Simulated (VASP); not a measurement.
# MnH2Se2 in VASP: a series of runs, part 2 of 2

VASP 6.6.1.

## 3. Single point, PBE

The input, INCAR:

```
  PREC = Accurate
  ENCUT = 520
  EDIFF = 1E-6
  ISMEAR = -1
  SIGMA = 0.1
  LREAL = F
  LASPH = T
  NELM = 60
  ALGO = Normal
  ISIF = 2
  LWAVE = F
  LCHARG = T
  GGA = PE
  LELF = T
  LVHAR = T
  ISYM = 0
  NBANDS = 22
```

The input, KPOINTS:

```
Automatic mesh
0
Gamma
  5 5 3
  0.5 0.5 0.5
```

The input, POSCAR:

```
MnH2Se2
1.0
    2.0274440000      3.5116330000      0.0000000000
   -2.0274440000      3.5116330000      0.0000000000
    0.0000000000      0.0000000000      5.5895080000
Mn Se H
1 2 2
Direct
    0.0000000000      0.0000000000      0.0000000000
    0.3333000000      0.3334000000      0.2260000000
    0.6667000000      0.6666000000      0.7740000000
    0.3333000000      0.3334000000      0.4460000000
    0.6667000000      0.6666000000      0.5540000000
```

Potentials or basis: VASP PAW PBE potentials, release 64 (Mn_pv, Se, H).

Started as:

```console
$ cat potpaw_PBE.64/Mn_pv/POTCAR potpaw_PBE.64/Se/POTCAR potpaw_PBE.64/H/POTCAR > POTCAR
$ mpirun -np 1 vasp_std > vasp.out
```

OUTCAR:

```text
PREC = Accurate
   ENCUT = 520
   EDIFF = 1E-6
   ISMEAR = -1
   LREAL = F
   LASPH = T
   NELM = 60
   ISIF = 2
   GGA = PE
   ISYM = 0

 ion  position               nearest neighbor table
   1  0.000  0.000  0.000-   3 2.66   2 2.66   3 2.66   2 2.66   3 2.66   2 2.66
   2  0.333  0.333  0.226-   4 1.23   1 2.66   1 2.66   1 2.66
   3  0.667  0.667  0.774-   5 1.23   1 2.66   1 2.66   1 2.66
   4  0.333  0.333  0.446-   2 1.23
   5  0.667  0.667  0.554-   3 1.23

[... 757 lines left out ...]
 [... further k-points ...]
[... 5 lines left out ...]
  --------------------------------------------------------------------------------------
  -------------------------------------------------------------------------------------
  Total       -4.4640900     -4.4640869     21.1736669      0.0000453     -0.0005129      0.0008711
  in kB      -89.8632158    -89.8631542    426.2310589      0.0009124     -0.0103251      0.0175361
  external PRESSURE =      82.1682296 kB  Pullay stress =       0.0000000 kB

 VOLUME and BASIS-vectors are now :
 -----------------------------------------------------------------------------
  energy-cutoff  :      520.00
  volume of cell :       79.59
      direct lattice vectors                 reciprocal lattice vectors
     2.027444000  3.511633000  0.000000000     0.246615936  0.142383899  0.000000000
    -2.027444000  3.511633000  0.000000000    -0.246615936  0.142383899  0.000000000
     0.000000000  0.000000000  5.589508000     0.000000000  0.000000000  0.178906623

 POSITION                                       TOTAL-FORCE (eV/Angst)
 -----------------------------------------------------------------------------------
      0.00000      0.00000      0.00000         0.000000     -0.000000     -0.000000
     -0.00020      2.34121      1.26323         0.000567     -0.000324    -11.018561
      0.00020      4.68206      4.32628        -0.000567      0.000325     11.018558
     -0.00020      2.34121      2.49292         0.000086     -0.000050      9.564147
      0.00020      4.68206      3.09659        -0.000086      0.000050     -9.564144
 -----------------------------------------------------------------------------------
    total drift:                               -0.000000      0.000000      0.000002

  FREE ENERGIE OF THE ION-ELECTRON SYSTEM (eV)
  ---------------------------------------------------
  free  energy   TOTEN  =       -19.4601330673 eV

  energy  without entropy=      -19.2245319782  energy(sigma->0) =      -19.34233252
```

OSZICAR:

```text
N       E                     dE             d eps       ncg     rms          rms(c)
DAV:   1     0.183554705610E+03    0.18355E+03   -0.13724E+04  5600   0.112E+03
DAV:   2    -0.811013799482E+01   -0.19166E+03   -0.18315E+03  5342   0.283E+02
DAV:   3    -0.209871210829E+02   -0.12877E+02   -0.12712E+02  6156   0.763E+01
DAV:   4    -0.211758688014E+02   -0.18875E+00   -0.18854E+00  5514   0.990E+00
DAV:   5    -0.211781067325E+02   -0.22379E-02   -0.22377E-02  6060   0.119E+00    0.137E+01
DAV:   6    -0.238288196016E+02   -0.26507E+01   -0.50421E+01  5730   0.412E+01    0.247E+01
DAV:   7    -0.196530405293E+02    0.41758E+01   -0.53112E+01  5688   0.440E+01    0.602E+00
DAV:   8    -0.194596763079E+02    0.19336E+00   -0.11437E+00  5784   0.732E+00    0.865E-01
DAV:   9    -0.194594767414E+02    0.19957E-03   -0.54315E-02  5502   0.144E+00    0.366E-01
DAV:  10    -0.194598073245E+02   -0.33058E-03   -0.37877E-03  5958   0.355E-01    0.171E-01
DAV:  11    -0.194600587108E+02   -0.25139E-03   -0.76554E-04  5346   0.144E-01    0.398E-02
DAV:  12    -0.194601104806E+02   -0.51770E-04   -0.65186E-05  5862   0.435E-02    0.157E-02
DAV:  13    -0.194601290919E+02   -0.18611E-04   -0.12956E-05  5304   0.207E-02    0.711E-03
DAV:  14    -0.194601329037E+02   -0.38118E-05   -0.69924E-06  5538   0.138E-02    0.242E-03
DAV:  15    -0.194601330673E+02   -0.16360E-06   -0.24074E-07  3852   0.338E-03
   1 F= -.19460133E+02 E0= -.19342333E+02  d E =-.235601E+00
```

Wall time 4.9 min (1 thread of AMD EPYC 7R13, shared host); peak memory 0.29 GiB.

Results:

| Property | Result |
| --- | --- |
| Free energy | -19.4601 eV |
| Pressure | 8.2 GPa |
| Largest force | 11.019 eV/Å |
| Band gap on the k mesh | zero (an odd number of electrons rules out a gap without spin polarisation) |

Forces on the atoms (eV/Å):
```
Mn    0.000   0.000   0.000
Se    0.001   0.000 -11.019
Se   -0.001   0.000  11.019
H     0.000   0.000   9.564
H     0.000   0.000  -9.564
```

Stress tensor (GPa, compression positive):
```
-8.99  0.00  0.00
 0.00 -8.99  0.00
 0.00  0.00 42.62
```

Caveat: the k points lie up to 0.37 Å⁻¹ apart, too coarse for converged energies and pressures of a metal; the run has no spin polarisation; forces of over 1 eV/Å act on the atoms, so gaps and moduli don't describe the material at rest. With open d or f shells a metallic result of PBE can be an artefact of self-interaction; +U or a hybrid may open a gap.
